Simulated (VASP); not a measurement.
# Ca2Se (F-43m) in VASP: a series of runs

The runs below take Ca2Se through single point, relaxation of cell and atoms, with PBE.

Everything below comes from runs of VASP 6.6.1. Logs are shortened: lines on timing, memory, paths and dates and some standing lists are left out, and cuts for length are marked.

## (1) The cell of the first run

It takes space group F-43m (No. 216, cubic). Conventional cell: a = 7.488 Å, b = 7.488 Å, c = 7.488 Å, α = 90.00°, β = 90.00°, γ = 90.00°. Ca (site symmetry -43m) has 4 Ca at 3.24 Å and 4 Se at 3.24 Å within 4.3 Å. Within 4.3 Å of Ca (site symmetry -43m) lie 4 Ca at 3.24 Å and 6 Se at 3.74 Å. Within 4.3 Å of Se (site symmetry -43m) lie 10 Ca at 3.24 to 3.74 Å.

## (2) Single point, PBE

INCAR

```
SYSTEM = Ca2Se
ALGO = Normal ; EDIFF = 1E-6
ENCUT = 520 ; GGA = PE
ISIF = 2 ; ISMEAR = 0
LASPH = .True. ; LCHARG = .True.
LELF = .True. ; LREAL = .False.
LVHAR = .True. ; LWAVE = .False.
NBANDS = 20 ; NELM = 80
PREC = Accurate ; SIGMA = 0.1
```

KPOINTS

```
k-points
0
Gamma
  10 10 10
  0 0 0
```

POSCAR

```
Ca2Se
1.0
    0.0000000000      3.7442209807      3.7442209807
    3.7442209807      0.0000000000      3.7442209807
    3.7442209807      3.7442209807      0.0000000000
Ca Se
2 1
Direct
    0.7500000000      0.7500000000      0.7500000000
    0.5000000000      0.5000000000      0.5000000000
    0.0000000000      0.0000000000      0.0000000000
```

Potentials or basis: VASP PAW PBE potentials, release 64 (Ca_sv, Se).

Started as:

```sh
> cat potpaw_PBE.64/Ca_sv/POTCAR potpaw_PBE.64/Se/POTCAR > POTCAR
> mpirun -np 1 vasp_std > vasp.out
```

OUTCAR:

```text
SYSTEM = Ca2Se
   EDIFF = 1E-6
   ENCUT = 520
   GGA = PE
   ISIF = 2
   ISMEAR = 0
   LASPH = .True.
   LREAL = .False.
   NELM = 80
   PREC = Accurate

 ion  position               nearest neighbor table
   1  0.750  0.750  0.750-
   2  0.500  0.500  0.500-
   3  0.000  0.000  0.000-

  LATTYP: Found a face centered cubic cell.
 ALAT       =     7.4884419614

  Lattice vectors:

 A1 = (   0.0000000000,   3.7442209807,   3.7442209807)
 A2 = (   3.7442209807,   0.0000000000,   3.7442209807)
 A3 = (   3.7442209807,   3.7442209807,   0.0000000000)

Analysis of symmetry for initial positions (statically):
=====================================================================
 Subroutine PRICEL returns:
 Original cell was already a primitive cell.

 Routine SETGRP: Setting up the symmetry group for a
 face centered cubic supercell.

 Subroutine GETGRP returns: Found 24 space group operations
 (whereof 24 operations were pure point group operations)
 out of a pool of 48 trial point group operations.

The static configuration has the point symmetry T_d .

Analysis of symmetry for dynamics (positions and initial velocities):
=====================================================================
 Subroutine PRICEL returns:
 Original cell was already a primitive cell.

 Routine SETGRP: Setting up the symmetry group for a
 face centered cubic supercell.

 Subroutine GETGRP returns: Found 24 space group operations
 (whereof 24 operations were pure point group operations)
 out of a pool of 48 trial point group operations.

The dynamic configuration has the point symmetry T_d .

 Subroutine INISYM returns: Found 24 space group operations
 (whereof 24 operations are pure point group operations),
 and found     1 'primitive' translations

----------------------------------------------------------------------------------------

                                     Primitive cell

  volume of cell :     104.9819

  direct lattice vectors                    reciprocal lattice vectors
     0.000000000  3.744220981  3.744220981    -0.133539127  0.133539127  0.133539127
     3.744220981  0.000000000  3.744220981     0.133539127 -0.133539127  0.133539127
     3.744220981  3.744220981  0.000000000     0.133539127  0.133539127 -0.133539127

  length of vectors
     5.295128091  5.295128091  5.295128091     0.231296552  0.231296552  0.231296552

  position of ions in fractional coordinates (direct lattice)
     0.750000000  0.750000000  0.750000000
     0.500000000  0.500000000  0.500000000
     0.000000000  0.000000000  0.000000000

  ion indices of the primitive-cell ions
   primitive index   ion index
                 1           1
                 2           2
                 3           3

----------------------------------------------------------------------------------------

 KPOINTS: k-points

Automatic generation of k-mesh.
 Grid dimensions read from file:
 generate k-points for:   10   10   10

 Generating k-lattice:

  Cartesian coordinates                     Fractional coordinates (reciprocal lattice)
    -0.013353913  0.013353913  0.013353913     0.100000000  0.000000000  0.000000000
     0.013353913 -0.013353913  0.013353913     0.000000000  0.100000000  0.000000000
     0.013353913  0.013353913 -0.013353913     0.000000000  0.000000000  0.100000000

  Length of vectors
     0.023129655  0.023129655  0.023129655

  Shift w.r.t. Gamma in fractional coordinates (k-lattice)
     0.000000000  0.000000000  0.000000000

 Subroutine IBZKPT returns following result:
 ===========================================

 Found     47 irreducible k-points:

 Following reciprocal coordinates:
            Coordinates               Weight
  0.000000  0.000000  0.000000      1.000000
  0.100000  0.000000  0.000000      8.000000
  0.200000  0.000000  0.000000      8.000000
  0.300000  0.000000  0.000000      8.000000
  0.400000  0.000000  0.000000      8.000000
  0.500000  0.000000  0.000000      4.000000
[... 16 lines left out ...]
  0.300000  0.300000  0.000000      6.000000
  0.400000  0.300000  0.000000     24.000000
 [... further k-points ...]
   k-points           NKPTS =     47   k-points in BZ     NKDIM =     47   number of bands    NBANDS=     20
   number of dos      NEDOS =    301   number of ions     NIONS =      3
   total plane-waves  NPLWV =  64000
   dimension x,y,z NGX =    40 NGY =   40 NGZ =   40
   dimension x,y,z NGXF=    80 NGYF=   80 NGZF=   80
   ions per type =               2   1
   NGX,Y,Z   is equivalent  to a cutoff of  12.56, 12.56, 12.56 a.u.
   NGXF,Y,Z  is equivalent  to a cutoff of  25.12, 25.12, 25.12 a.u.
 SYSTEM =  Ca2Se
   PREC   = accura    normal or accurate (medium, high low for compatibility)
   ISTART =      0    job   : 0-new  1-cont  2-samecut
   ICHARG =      2    charge: 1-file 2-atom 10-const
   ISPIN  =      1    spin polarized calculation?
   LNONCOLLINEAR =      F non collinear calculations
   LSORBIT =      F    spin-orbit coupling
   LASPH  =      T    aspherical Exc in radial PAW
   ENCUT  =  520.0 eV  38.22 Ry    6.18 a.u.   9.85  9.85  9.85*2*pi/ulx,y,z
   NELM   =     80;   NELMIN=  2; NELMDL= -5     # of ELM steps
   EDIFF  = 0.1E-05   stopping-criterion for ELM
   LREAL  =      F    real-space projection
   EDIFFG = 0.1E-04   stopping-criterion for IOM
   NSW    =      0    number of steps for IOM
   IBRION =     -1    ionic relax: 0-MD 1-quasi-New 2-CG
   NFREE  =      0    steps in history (QN), initial steepest desc. (CG)
   ISIF   =      2    stress and relaxation
   ISYM   =      2    0-nonsym 1-usesym 2-fastsym
   POTIM  = 0.5000    time-step for ionic-motion
   TEBEG  =    0.0;   TEEND  =   0.0 temperature during run
   PSTRESS=    0.0 pullay stress
   NELECT =      26.0000    total number of electrons
   NUPDOWN=      -1.0000    fix difference up-down
   EMIN   =  10.00;   EMAX   =-10.00  energy-range for DOS
   EFERMI =   0.00;   METHOD = LEGACY
   ISMEAR =     0;   SIGMA  =   0.10  broadening in eV -4-tet -1-fermi 0-gaus
   EFERMI_NEDOS =   21; number of points for ismear=-14 and -15
   IALGO  =     38    algorithm
   IMIX   =      4    mixing-type and parameters
     AMIX     =   0.40;   BMIX     =  1.00
     AMIX_MAG =   1.60;   BMIX_MAG =  1.00
  volume/ion in A,a.u.               =      34.99       236.15
  Fermi-wavevector in a.u.,A,eV,Ry     =   1.028082  1.942794 14.380717  1.056953
  Thomas-Fermi vector in A             =   2.162060
   LORBIT       =      0    0 simple, 1 ext, 2 COOP (PROOUT), +10 PAW based schemes
   GGA     = PE    functional components
   LHFCALC =     F    Hartree Fock is set to
   AEXX    =    0.0000 exact exchange contribution
   IVDW    =     0    specifies the selected vdW correction
   LEPSILON=     F    determine dielectric tensor
   LRPA    =     F    only Hartree local field effects (RPA)
 non-spin polarized calculation
 Gauss-broadening in eV      SIGMA  =   0.10
  energy-cutoff  :      520.00
  volume of cell :      104.98
 maximum number of plane-waves:      2842
   NGX = 19   NGY = 19   NGZ = 19

 number of electron      25.9999996 magnetization

 Free energy of the ion-electron system (eV)
  ---------------------------------------------------
  ext. energy  EPLUGINS =         0.00000000
  ---------------------------------------------------
  free energy    TOTEN  =        -8.20619737 eV

  energy without entropy =       -8.19165582  energy(sigma->0) =       -8.19892659

 E-fermi :   3.0192     XC(G=0):  -8.0954

 val. band max:        3.0044568138   @ k =  -0.4000   0.4000   0.0000
 cond. band min:       3.0571861654   @ k =  -0.4000   0.2000   0.0000
 fundamental gap:      0.0527293516
 Fermi energy:         3.0191867210

 k-point     1 :       0.0000    0.0000    0.0000
  band No.  band energies     occupation
      1     -39.9102      2.00000
      2     -39.3190      2.00000
      3     -20.9265      2.00000
      4     -20.9265      2.00000
      5     -20.9265      2.00000
      6     -20.3407      2.00000
[... 12 lines left out ...]
     19       5.7408      0.00000
     20       5.7408      0.00000

 k-point     2 :       0.1000    0.0000    0.0000
  band No.  band energies     occupation
      1     -39.9100      2.00000
      2     -39.3193      2.00000
      3     -20.9275      2.00000
      4     -20.9275      2.00000
      5     -20.9267      2.00000
      6     -20.3415      2.00000
[... 12 lines left out ...]
     19       5.7115      0.00000
     20       5.7401      0.00000

 k-point     3 :       0.2000    0.0000    0.0000
  band No.  band energies     occupation
      1     -39.9093      2.00000
      2     -39.3200      2.00000
      3     -20.9300      2.00000
      4     -20.9300      2.00000
      5     -20.9270      2.00000
      6     -20.3435      2.00000
[... 12 lines left out ...]
     19       5.5155      0.00000
     20       5.7374      0.00000

 k-point     4 :       0.3000    0.0000    0.0000
  band No.  band energies     occupation
      1     -39.9085      2.00000
      2     -39.3208      2.00000
      3     -20.9330      2.00000
      4     -20.9330      2.00000
      5     -20.9276      2.00000
      6     -20.3458      2.00000
[... 12 lines left out ...]
     19       5.0648      0.00000
     20       5.7083      0.00000

 k-point     5 :       0.4000    0.0000    0.0000
  band No.  band energies     occupation
      1     -39.9078      2.00000
      2     -39.3215      2.00000
      3     -20.9355      2.00000
      4     -20.9355      2.00000
      5     -20.9282      2.00000
      6     -20.3475      2.00000
[... 12 lines left out ...]
     19       4.6314      0.00000
     20       5.5960      0.00000
[... 353 lines left out ...]
      6     -20.3541      2.00000
[... 12 lines left out ...]
     19       4.7850      0.00000
     20       5.4813      0.00000

 k-point    22 :      -0.2000    0.2000    0.0000
  band No.  band energies     occupation
      1     -39.9082      2.00000
      2     -39.3211      2.00000
      3     -20.9415      2.00000
      4     -20.9332      2.00000
      5     -20.9210      2.00000
      6     -20.3505      2.00000
[... 12 lines left out ...]
     19       5.0610      0.00000
     20       5.5338      0.00000

 k-point    23 :       0.3000    0.3000    0.0000
  band No.  band energies     occupation
      1     -39.9079      2.00000
      2     -39.3214      2.00000
      3     -20.9410      2.00000
      4     -20.9410      2.00000
      5     -20.9153      2.00000
      6     -20.3590      2.00000
[... 12 lines left out ...]
     19       5.1245      0.00000
     20       6.0045      0.00000

 k-point    24 :       0.4000    0.3000    0.0000
  band No.  band energies     occupation
      1     -39.9073      2.00000
      2     -39.3219      2.00000
      3     -20.9447      2.00000
      4     -20.9436      2.00000
      5     -20.9129      2.00000
      6     -20.3622      2.00000
[... 12 lines left out ...]
     19       5.2186      0.00000
     20       5.7074      0.00000

 [... further k-points ...]

------------------------ aborting loop because EDIFF is reached ----------------------------------------

  FORCE on cell =-STRESS in cart. coord.  units (eV):
  Direction    XX          YY          ZZ          XY          YZ          ZX
  --------------------------------------------------------------------------------------
  -------------------------------------------------------------------------------------
  Total        0.0228501      0.0228501      0.0228501      0.0000000      0.0000000      0.0000000
  in kB        0.3487257      0.3487257      0.3487257      0.0000000      0.0000000      0.0000000
  external PRESSURE =       0.3487257 kB  Pullay stress =       0.0000000 kB

 VOLUME and BASIS-vectors are now :
 -----------------------------------------------------------------------------
  energy-cutoff  :      520.00
  volume of cell :      104.98
      direct lattice vectors                 reciprocal lattice vectors
     0.000000000  3.744220981  3.744220981    -0.133539127  0.133539127  0.133539127
     3.744220981  0.000000000  3.744220981     0.133539127 -0.133539127  0.133539127
     3.744220981  3.744220981  0.000000000     0.133539127  0.133539127 -0.133539127

 POSITION                                       TOTAL-FORCE (eV/Angst)
 -----------------------------------------------------------------------------------
      5.61633      5.61633      5.61633         0.000000      0.000000      0.000000
      3.74422      3.74422      3.74422         0.000000      0.000000      0.000000
      0.00000      0.00000      0.00000        -0.000000     -0.000000     -0.000000
 -----------------------------------------------------------------------------------
    total drift:                                0.000000      0.000000      0.000000

  FREE ENERGIE OF THE ION-ELECTRON SYSTEM (eV)
  ---------------------------------------------------
  free  energy   TOTEN  =        -8.2061973664 eV

  energy  without entropy=       -8.1916558203  energy(sigma->0) =       -8.19892659
```

Run time: 84 s. Hardware: 1 thread of Intel Xeon 6975P-C, shared host; peak memory 0.29 GiB.

What came out:

```yaml
Free_energy: -8.2062 eV
Pressure: 0.0 GPa
Band_gap_on_the_k_mesh: zero (band 13 reaches 3.11 eV, above the bottom of band 14 at 2.60 eV)
```

## (3) Relaxation of cell and atoms, PBE

This run uses another cell than the first one, of 34.32 Å³/atom, 0.981 times its volume.

INCAR

```
SYSTEM = Ca2Se
PREC = Accurate
ENCUT = 600
EDIFF = 1E-6
ISMEAR = 0
SIGMA = 0.1
LREAL = .FALSE.
LASPH = .TRUE.
NELM = 100
ALGO = Normal
ISIF = 3
LWAVE = .FALSE.
LCHARG = .FALSE.
GGA = PE
IBRION = 2
NSW = 80
EDIFFG = -0.01
```

KPOINTS

```
Automatic mesh
0
G
  10 10 10
  0 0 0
```

POSCAR

```
Ca2Se
1.0
    0.0000000000      3.7200145831      3.7200145831
    3.7200145831      0.0000000000      3.7200145831
    3.7200145831      3.7200145831      0.0000000000
Ca Se
2 1
Direct
    0.7500000000      0.7500000000      0.7500000000
    0.5000000000      0.5000000000      0.5000000000
    0.0000000000      0.0000000000      0.0000000000
```

Potentials or basis: VASP PAW PBE potentials, release 64 (Ca_sv, Se).

Started as:

```sh
> cat potpaw_PBE.64/Ca_sv/POTCAR potpaw_PBE.64/Se/POTCAR > POTCAR
> mpirun -np 1 vasp_std > vasp.out
```

Run time: 4.1 min. Hardware: 1 thread of Intel Xeon 6975P-C, shared host; peak memory 0.34 GiB.

It converged, with:

```yaml
Free_energy: -8.2061 eV
Relaxed_volume: 35.09 Å³/atom
Relaxed_cell: a = 5.300 Å, b = 5.300 Å, c = 5.300 Å, α = 60.00°, β = 60.00°, γ = 60.00°
Space_group_after_relaxing_to_0.05_Å: F-43m (No. 216)
Energy_gained_by_relaxing: 0.9 meV/atom
Ionic_steps: 3
Pressure_after_relaxing: 0.0 GPa
Band_gap_on_the_k_mesh: zero (band 13 reaches 3.09 eV, above the bottom of band 14 at 2.58 eV)
```

The path:
| step | energy change (eV) | largest force (eV/Å) | pressure (GPa) | volume (Å³) |
| --- | --- | --- | --- | --- |
| 1 | 0.0000 | 0.0000 | 0.38 | 102.96 |
| 2 | -0.0021 | 0.0000 | 0.18 | 104.18 |
| 3 | -0.0028 | 0.0000 | 0.00 | 105.28 |

Final structure:
```yaml
crystal:
  lattice:
    - [0.00000, 3.74774, 3.74774]
    - [3.74774, 0.00000, 3.74774]
    - [3.74774, 3.74774, 0.00000]
  atoms:
    - { symbol: Ca, position: [0.75000, 0.75000, 0.75000] }
    - { symbol: Ca, position: [0.50000, 0.50000, 0.50000] }
    - { symbol: Se, position: [0.00000, 0.00000, 0.00000] }
```

Levels at points of the mesh, in eV from the Fermi level:
```tsv
k point	band 11	band 12	band 13	band 14	band 15	band 16
(0.00, 0.00, 0.00)	-3.15	-3.15	-2.23	0.36	0.36	0.76
(0.50, 0.00, 0.00)	-3.33	-3.33	0.07	0.74	0.85	0.85
(0.50, 0.50, 0.00)	-3.30	-3.30	-0.87	-0.42	1.04	1.04
```
